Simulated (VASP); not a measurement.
# SiC (P6_3mc) in VASP: notebook

The runs below take SiC through single point, relaxation of cell and atoms, with LDA.

Program: VASP 6.6.1. These are calculated values, not measurements. Logs are shortened: lines on timing, memory, paths and dates and some standing lists are left out, and cuts for length are marked.

## 1. The cell of the first run

It takes space group P6_3mc (No. 186, hexagonal). The conventional cell has a = 3.059 Å, b = 3.059 Å, c = 15.011 Å, α = 90.00°, β = 90.00°, γ = 120.00°. Si (site symmetry 3m) has 4 C at 1.87 to 1.88 Å within 2.5 Å. Within 2.5 Å of Si (site symmetry 3m) lie 4 C at 1.87 to 1.88 Å. Si (site symmetry 3m) has 4 C at 1.87 to 1.88 Å within 2.5 Å. Within 2.5 Å of C (site symmetry 3m) lie 4 Si at 1.87 to 1.88 Å. Within 2.5 Å of C (site symmetry 3m) lie 4 Si at 1.87 to 1.88 Å. C (site symmetry 3m) has 4 Si at 1.87 to 1.88 Å within 2.5 Å.

## 2. Single point, LDA

INCAR

```
SYSTEM = SiC
  ALGO = Normal
  EDIFF = 1E-6
  ENCUT = 520
  GGA = CA
  ISIF = 2
  ISMEAR = 0
  LASPH = .True.
  LCHARG = .True.
  LELF = .True.
  LREAL = .False.
  LVHAR = .True.
  LWAVE = .False.
  NBANDS = 36
  NELM = 80
  PREC = Accurate
  SIGMA = 0.01
```

KPOINTS

```
k-points
0
Gamma
  10 10 2
  0 0 0
```

POSCAR

```
SiC
1.0
    3.0592535903      0.0000000000      0.0000000000
   -1.5296267952      2.6493913258      0.0000000000
    0.0000000000      0.0000000000     15.0107035766
Si C
6 6
Direct
    0.0000000000      0.0000000000      0.1250402842
    0.0000000000      0.0000000000      0.6250402842
    0.3333333333      0.6666666667      0.2918189724
    0.6666666667      0.3333333333      0.7918189724
    0.3333333333      0.6666666667      0.9583083475
    0.6666666667      0.3333333333      0.4583083475
    0.0000000000      0.0000000000     -0.0003140205
    0.0000000000      0.0000000000      0.4996859795
    0.3333333333      0.6666666667      0.1668270513
    0.6666666667      0.3333333333      0.6668270513
    0.3333333333      0.6666666667      0.8333193651
    0.6666666667      0.3333333333      0.3333193651
```

Potentials or basis: VASP PAW LDA potentials, release 64 (Si, C).

On the command line:

```console
$ cat potpaw_LDA.64/Si/POTCAR potpaw_LDA.64/C/POTCAR > POTCAR
$ mpirun -np 1 vasp_std > vasp.out
```

OUTCAR:

```text
SYSTEM = SiC
   EDIFF = 1E-6
   ENCUT = 520
   GGA = CA
   ISIF = 2
   ISMEAR = 0
   LASPH = .True.
   LREAL = .False.
   NELM = 80
   PREC = Accurate

 ion  position               nearest neighbor table
   1  0.000  0.000  0.125-   9 1.87   9 1.87   9 1.87   7 1.88   5 3.06   5 3.06   5 3.06   3 3.06
                             3 3.06   3 3.06
   2  0.000  0.000  0.625-  10 1.87  10 1.87  10 1.87   8 1.88   6 3.06   6 3.06   6 3.06   4 3.06
                             4 3.06   4 3.06
   3  0.333  0.667  0.292-  12 1.87  12 1.87  12 1.87   9 1.88   6 3.06   6 3.06   6 3.06   1 3.06
                             1 3.06   1 3.06
   4  0.667  0.333  0.792-  11 1.87  11 1.87  11 1.87  10 1.88   5 3.06   5 3.06   5 3.06   2 3.06
                             2 3.06   2 3.06
   5  0.333  0.667  0.958-   7 1.87   7 1.87   7 1.87  11 1.88   4 3.06   4 3.06   4 3.06   1 3.06
                             1 3.06   1 3.06
   6  0.667  0.333  0.458-   8 1.87   8 1.87   8 1.87  12 1.88   3 3.06   3 3.06   3 3.06   2 3.06
                             2 3.06   2 3.06
   7  0.000  0.000  1.000-   5 1.87   5 1.87   5 1.87   1 1.88
   8  0.000  0.000  0.500-   6 1.87   6 1.87   6 1.87   2 1.88
   9  0.333  0.667  0.167-   1 1.87   1 1.87   1 1.87   3 1.88
  10  0.667  0.333  0.667-   2 1.87   2 1.87   2 1.87   4 1.88
  11  0.333  0.667  0.833-   4 1.87   4 1.87   4 1.87   5 1.88
  12  0.667  0.333  0.333-   3 1.87   3 1.87   3 1.87   6 1.88

  LATTYP: Found a hexagonal cell.
 ALAT       =     3.0592535903
 C/A-ratio  =     4.9066555398

  Lattice vectors:

 A1 = (   3.0592535903,   0.0000000000,   0.0000000000)
 A2 = (  -1.5296267952,   2.6493913258,   0.0000000000)
 A3 = (   0.0000000000,   0.0000000000,  15.0107035766)

Analysis of symmetry for initial positions (statically):
=====================================================================
 Subroutine PRICEL returns:
 Original cell was already a primitive cell.

 Routine SETGRP: Setting up the symmetry group for a
 hexagonal supercell.

 Subroutine GETGRP returns: Found 12 space group operations
 (whereof  6 operations were pure point group operations)
 out of a pool of 24 trial point group operations.

The static configuration has the point symmetry C_3v.
 The point group associated with its full space group is C_6v.

Analysis of symmetry for dynamics (positions and initial velocities):
=====================================================================
 Subroutine PRICEL returns:
 Original cell was already a primitive cell.

 Routine SETGRP: Setting up the symmetry group for a
 hexagonal supercell.

 Subroutine GETGRP returns: Found 12 space group operations
 (whereof  6 operations were pure point group operations)
 out of a pool of 24 trial point group operations.

The dynamic configuration has the point symmetry C_3v.
 The point group associated with its full space group is C_6v.

 Subroutine INISYM returns: Found 12 space group operations
 (whereof  6 operations are pure point group operations),
 and found     1 'primitive' translations

----------------------------------------------------------------------------------------

                                     Primitive cell

  volume of cell :     121.6642

  direct lattice vectors                    reciprocal lattice vectors
     3.059253590  0.000000000  0.000000000     0.326877119  0.188722593  0.000000000
    -1.529626795  2.649391326  0.000000000     0.000000000  0.377445185  0.000000000
     0.000000000  0.000000000 15.010703577     0.000000000  0.000000000  0.066619129

  length of vectors
     3.059253590  3.059253590 15.010703577     0.377445185  0.377445185  0.066619129

  position of ions in fractional coordinates (direct lattice)
     0.000000000  0.000000000  0.125040284
     0.000000000  0.000000000  0.625040284
     0.333333333  0.666666667  0.291818972
     0.666666667  0.333333333  0.791818972
     0.333333333  0.666666667  0.958308348
     0.666666667  0.333333333  0.458308348
     0.000000000  0.000000000  0.999685980
     0.000000000  0.000000000  0.499685980
     0.333333333  0.666666667  0.166827051
     0.666666667  0.333333333  0.666827051
     0.333333333  0.666666667  0.833319365
     0.666666667  0.333333333  0.333319365

  ion indices of the primitive-cell ions
   primitive index   ion index
                 1           1
                 2           2
                 3           3
                 4           4
                 5           5
                 6           6
                 7           7
                 8           8
                 9           9
                10          10
                11          11
                12          12

----------------------------------------------------------------------------------------

 KPOINTS: k-points

Automatic generation of k-mesh.
 Grid dimensions read from file:
 generate k-points for:   10   10    2

 Generating k-lattice:

  Cartesian coordinates                     Fractional coordinates (reciprocal lattice)
     0.032687712  0.018872259  0.000000000     0.100000000  0.000000000  0.000000000
     0.000000000  0.037744519  0.000000000     0.000000000  0.100000000  0.000000000
     0.000000000  0.000000000  0.033309565     0.000000000  0.000000000  0.500000000

  Length of vectors
     0.037744519  0.037744519  0.033309565

  Shift w.r.t. Gamma in fractional coordinates (k-lattice)
     0.000000000  0.000000000  0.000000000

 Subroutine IBZKPT returns following result:
 ===========================================

 Found     28 irreducible k-points:

 Following reciprocal coordinates:
            Coordinates               Weight
  0.000000  0.000000  0.000000      1.000000
  0.100000 -0.000000  0.000000      6.000000
  0.200000 -0.000000  0.000000      6.000000
  0.300000  0.000000  0.000000      6.000000
  0.400000 -0.000000  0.000000      6.000000
  0.500000  0.000000  0.000000      3.000000
[... 16 lines left out ...]
  0.300000  0.100000  0.500000     12.000000
  0.400000  0.100000  0.500000     12.000000
 [... further k-points ...]
   k-points           NKPTS =     28   k-points in BZ     NKDIM =     28   number of bands    NBANDS=     36
   number of dos      NEDOS =    301   number of ions     NIONS =     12
   total plane-waves  NPLWV =  64512
   dimension x,y,z NGX =    24 NGY =   24 NGZ =  112
   dimension x,y,z NGXF=    48 NGYF=   48 NGZF=  224
   ions per type =               6   6
   NGX,Y,Z   is equivalent  to a cutoff of  13.04, 13.04, 12.40 a.u.
   NGXF,Y,Z  is equivalent  to a cutoff of  26.08, 26.08, 24.81 a.u.
 SYSTEM =  SiC
   PREC   = accura    normal or accurate (medium, high low for compatibility)
   ISTART =      0    job   : 0-new  1-cont  2-samecut
   ICHARG =      2    charge: 1-file 2-atom 10-const
   ISPIN  =      1    spin polarized calculation?
   LNONCOLLINEAR =      F non collinear calculations
   LSORBIT =      F    spin-orbit coupling
   LASPH  =      T    aspherical Exc in radial PAW
   ENCUT  =  520.0 eV  38.22 Ry    6.18 a.u.   5.69  5.69 27.91*2*pi/ulx,y,z
   NELM   =     80;   NELMIN=  2; NELMDL= -5     # of ELM steps
   EDIFF  = 0.1E-05   stopping-criterion for ELM
   LREAL  =      F    real-space projection
   EDIFFG = 0.1E-04   stopping-criterion for IOM
   NSW    =      0    number of steps for IOM
   IBRION =     -1    ionic relax: 0-MD 1-quasi-New 2-CG
   NFREE  =      0    steps in history (QN), initial steepest desc. (CG)
   ISIF   =      2    stress and relaxation
   ISYM   =      2    0-nonsym 1-usesym 2-fastsym
   POTIM  = 0.5000    time-step for ionic-motion
   TEBEG  =    0.0;   TEEND  =   0.0 temperature during run
   PSTRESS=    0.0 pullay stress
   NELECT =      48.0000    total number of electrons
   NUPDOWN=      -1.0000    fix difference up-down
   EMIN   =  10.00;   EMAX   =-10.00  energy-range for DOS
   EFERMI =   0.00;   METHOD = LEGACY
   ISMEAR =     0;   SIGMA  =   0.01  broadening in eV -4-tet -1-fermi 0-gaus
   EFERMI_NEDOS =   21; number of points for ismear=-14 and -15
   IALGO  =     38    algorithm
   IMIX   =      4    mixing-type and parameters
     AMIX     =   0.40;   BMIX     =  1.00
     AMIX_MAG =   1.60;   BMIX_MAG =  1.00
  volume/ion in A,a.u.               =      10.14        68.42
  Fermi-wavevector in a.u.,A,eV,Ry     =   1.200700  2.268993 19.615241  1.441680
  Thomas-Fermi vector in A             =   2.336528
   LORBIT       =      0    0 simple, 1 ext, 2 COOP (PROOUT), +10 PAW based schemes
   GGA     = CA    functional components
   LHFCALC =     F    Hartree Fock is set to
   AEXX    =    0.0000 exact exchange contribution
   IVDW    =     0    specifies the selected vdW correction
   LEPSILON=     F    determine dielectric tensor
   LRPA    =     F    only Hartree local field effects (RPA)
 non-spin polarized calculation
 Gauss-broadening in eV      SIGMA  =   0.01
  energy-cutoff  :      520.00
  volume of cell :      121.66
 maximum number of plane-waves:      3319
 NGX is ok and might be reduce to    24

 number of electron      47.9999996 magnetization

 Free energy of the ion-electron system (eV)
  ---------------------------------------------------
  ext. energy  EPLUGINS =         0.00000000
  ---------------------------------------------------
  free energy    TOTEN  =       -99.86870722 eV

  energy without entropy =      -99.86870722  energy(sigma->0) =      -99.86870722

 E-fermi :   8.3839     XC(G=0): -11.6409

 val. band max:        8.3392225417   @ k =   0.0000   0.0000   0.0000
 cond. band min:      10.3050283947   @ k =   0.5000   0.0000   0.0000
 fundamental gap:      1.9658058529
 Fermi energy:         8.3839171724

 k-point     1 :       0.0000    0.0000    0.0000
  band No.  band energies     occupation
      1      -7.1883      2.00000
      2      -6.6562      2.00000
      3      -6.6205      2.00000
      4      -5.0878      2.00000
      5      -5.0595      2.00000
      6      -3.4937      2.00000
[... 28 lines left out ...]
     35      15.7343      0.00000
     36      15.8008      0.00000

 k-point     2 :       0.1000   -0.0000    0.0000
  band No.  band energies     occupation
      1      -7.0114      2.00000
      2      -6.4818      2.00000
      3      -6.4454      2.00000
      4      -4.9214      2.00000
      5      -4.8929      2.00000
      6      -3.3442      2.00000
[... 28 lines left out ...]
     35      15.7806      0.00000
     36      15.8464      0.00000

 k-point     3 :       0.2000   -0.0000    0.0000
  band No.  band energies     occupation
      1      -6.4865      2.00000
      2      -5.9654      2.00000
      3      -5.9270      2.00000
      4      -4.4334      2.00000
      5      -4.4040      2.00000
      6      -2.9151      2.00000
[... 28 lines left out ...]
     35      16.2927      0.00000
     36      16.6313      0.00000
[... 742 lines left out ...]
 k-point    23 :       0.3000    0.1000    0.5000
  band No.  band energies     occupation
      1      -4.8580      2.00000
      2      -4.8580      2.00000
      3      -3.8819      2.00000
      4      -3.8819      2.00000
      5      -2.3421      2.00000
      6      -2.3421      2.00000
[... 28 lines left out ...]
     35      16.0541      0.00000
     36      16.0541      0.00000

 k-point    24 :       0.4000    0.1000    0.5000
  band No.  band energies     occupation
      1      -3.7437      2.00000
      2      -3.7437      2.00000
      3      -3.0180      2.00000
      4      -3.0180      2.00000
      5      -2.1344      2.00000
      6      -2.1344      2.00000
[... 28 lines left out ...]
     35      15.8906      0.00000
     36      15.8906      0.00000

 [... further k-points ...]

------------------------ aborting loop because EDIFF is reached ----------------------------------------

  FORCE on cell =-STRESS in cart. coord.  units (eV):
  Direction    XX          YY          ZZ          XY          YZ          ZX
  --------------------------------------------------------------------------------------
  -------------------------------------------------------------------------------------
  Total        0.3072280      0.3072280      0.3111848     -0.0000000      0.0000000      0.0000000
  in kB        4.0458400      4.0458400      4.0979464     -0.0000000      0.0000000      0.0000000
  external PRESSURE =       4.0632088 kB  Pullay stress =       0.0000000 kB

 VOLUME and BASIS-vectors are now :
 -----------------------------------------------------------------------------
  energy-cutoff  :      520.00
  volume of cell :      121.66
      direct lattice vectors                 reciprocal lattice vectors
     3.059253590  0.000000000  0.000000000     0.326877119  0.188722593  0.000000000
    -1.529626795  2.649391326  0.000000000     0.000000000  0.377445185  0.000000000
     0.000000000  0.000000000 15.010703577     0.000000000  0.000000000  0.066619129

 POSITION                                       TOTAL-FORCE (eV/Angst)
 -----------------------------------------------------------------------------------
      0.00000      0.00000      1.87694         0.000000      0.000000      0.000958
      0.00000      0.00000      9.38229        -0.000000     -0.000000      0.000958
     -0.00000      1.76626      4.38041         0.000000      0.000000     -0.000304
      1.52963      0.88313     11.88576        -0.000000      0.000000     -0.000304
     -0.00000      1.76626     14.38488        -0.000000     -0.000000     -0.001233
      1.52963      0.88313      6.87953        -0.000000      0.000000     -0.001233
      0.00000      0.00000     15.00599        -0.000000     -0.000000      0.000183
      0.00000      0.00000      7.50064        -0.000000     -0.000000      0.000183
     -0.00000      1.76626      2.50419         0.000000      0.000000      0.000594
      1.52963      0.88313     10.00954        -0.000000      0.000000      0.000594
     -0.00000      1.76626     12.50871        -0.000000      0.000000     -0.000198
      1.52963      0.88313      5.00336         0.000000      0.000000     -0.000198
 -----------------------------------------------------------------------------------
    total drift:                               -0.000000     -0.000000      0.000419

  FREE ENERGIE OF THE ION-ELECTRON SYSTEM (eV)
  ---------------------------------------------------
  free  energy   TOTEN  =       -99.8687072152 eV

  energy  without entropy=      -99.8687072152  energy(sigma->0) =      -99.86870722
```

Run time: 53 s. Hardware: 1 thread of Intel Xeon 6975P-C (Granite Rapids), shared host; peak memory 0.23 GiB.

Results:

```yaml
Free_energy: -99.8687 eV
Pressure: 0.4 GPa
Band_gap_on_the_k_mesh: 1.97 eV (least direct gap 3.07 eV)
```

Levels at points of the mesh, in eV from the valence-band top:
```tsv
k point	band 21	band 22	band 23	band 24	band 25	band 26	band 27	band 28
(0.00, 0.00, 0.00)	-0.30	-0.04	0.00	0.00	5.31	5.48	5.90	6.41
(0.50, 0.00, 0.00)	-1.83	-1.80	-1.69	-1.11	1.97	2.16	3.16	3.86
(0.00, 0.00, 0.50)	-0.10	-0.10	-0.10	-0.10	5.38	5.38	6.13	6.13
(0.50, 0.00, 0.50)	-1.73	-1.73	-1.32	-1.32	2.01	2.01	3.38	3.38
```

## 3. Relaxation of cell and atoms, LDA

This run uses another cell than the first one, of 10.49 Å³/atom.

INCAR

```
SYSTEM = SiC
ALGO = Normal
EDIFF = 1E-6
EDIFFG = -0.001
ENCUT = 600
GGA = CA
IBRION = 2
ISIF = 3
ISMEAR = 0
LASPH = .TRUE.
LCHARG = .FALSE.
LREAL = .FALSE.
LWAVE = .FALSE.
NELM = 60
NSW = 80
PREC = Accurate
SIGMA = 0.01
```

KPOINTS

```
k-points
0
G
  10 10 2
  0 0 0
```

POSCAR

```
SiC
1.0
    3.0950000000      0.0000000000      0.0000000000
   -1.5475000000      2.6803486247      0.0000000000
    0.0000000000      0.0000000000     15.1700000000
Si C
6 6
Direct
    0.0000000000      0.0000000000      0.1250000000
    0.0000000000      0.0000000000      0.6250000000
    0.3333333333      0.6666666667      0.2917000000
    0.6666666667      0.3333333333      0.7917000000
    0.3333333333      0.6666666667      0.9583000000
    0.6666666667      0.3333333333      0.4583000000
    0.0000000000      0.0000000000      0.0000000000
    0.0000000000      0.0000000000      0.5000000000
    0.3333333333      0.6666666667      0.1667000000
    0.6666666667      0.3333333333      0.6667000000
    0.3333333333      0.6666666667      0.8333000000
    0.6666666667      0.3333333333      0.3333000000
```

Potentials or basis: VASP PAW LDA potentials, release 64 (Si, C).

On the command line:

```console
$ cat potpaw_LDA.64/Si/POTCAR potpaw_LDA.64/C/POTCAR > POTCAR
$ mpirun -np 1 vasp_std > vasp.out
```

Run time: 5.7 min. Hardware: 1 thread of Intel Xeon 6975P-C (Granite Rapids), shared host; peak memory 0.29 GiB.

It converged, with:

| Quantity | Value |
| --- | --- |
| Free energy | -99.8868 eV |
| Relaxed volume | 10.15 Å³/atom |
| Relaxed cell | a = 3.060 Å, b = 3.060 Å, c = 15.016 Å, α = 90.00°, β = 90.00°, γ = 120.00° |
| Space group after relaxing (to 0.1 Å) | P6_3mc (No. 186) |
| Energy gained by relaxing | 7.7 meV/atom |
| Ionic steps | 10 |
| Pressure after relaxing | 0.0 GPa |
| Band gap on the k mesh | 1.97 eV (least direct gap 3.07 eV) |

The path:
| step | energy change (eV) | largest force (eV/Å) | pressure (GPa) | volume (Å³) |
| --- | --- | --- | --- | --- |
| 1 | 0.0000 | 0.1438 | -7.05 | 125.85 |
| 2 | 0.0159 | 0.1286 | 8.51 | 117.63 |
| 3 | -0.0926 | 0.0267 | -0.05 | 121.81 |
| 4 | -0.0926 | 0.0266 | 0.10 | 121.73 |
| 5 | -0.0927 | 0.0126 | 0.11 | 121.73 |
| 6 | -0.0927 | 0.0134 | 0.11 | 121.73 |
| 7 | -0.0927 | 0.0089 | -0.09 | 121.83 |
| 8 | -0.0928 | 0.0014 | 0.00 | 121.79 |
| 9 | -0.0928 | 0.0016 | 0.00 | 121.79 |
| 10 | -0.0928 | 0.0008 | 0.00 | 121.78 |

Final structure:
```xyz
12
Lattice="3.0602 0.0000 0.0000 -1.5301 2.6503 0.0000 0.0000 0.0000 15.0158" Properties=species:S:1:pos:R:3 pbc="T T T"
Si    0.0000    0.0000    1.8776
Si    0.0000    0.0000    9.3855
Si    0.0000    1.7668    4.3819
Si    1.5301    0.8834   11.8898
Si    0.0000    1.7668   14.3897
Si    1.5301    0.8834    6.8818
C    -1.5301    2.6503   15.0111
C     3.0602    0.0000    7.5032
C     0.0000    1.7668    2.5051
C     1.5301    0.8834   10.0130
C     0.0000    1.7668   12.5129
C     1.5301    0.8834    5.0050
```

Levels at points of the mesh, in eV from the valence-band top:
```
           k point  band 22  band 23  band 24  band 25  band 26  band 27
(0.00, 0.00, 0.00)    -0.04     0.00     0.00     5.31     5.47     5.89
(0.50, 0.00, 0.00)    -1.80    -1.69    -1.11     1.97     2.16     3.16
(0.00, 0.00, 0.50)    -0.10    -0.10    -0.10     5.37     5.37     6.12
(0.50, 0.00, 0.50)    -1.73    -1.32    -1.32     2.01     2.01     3.38
```
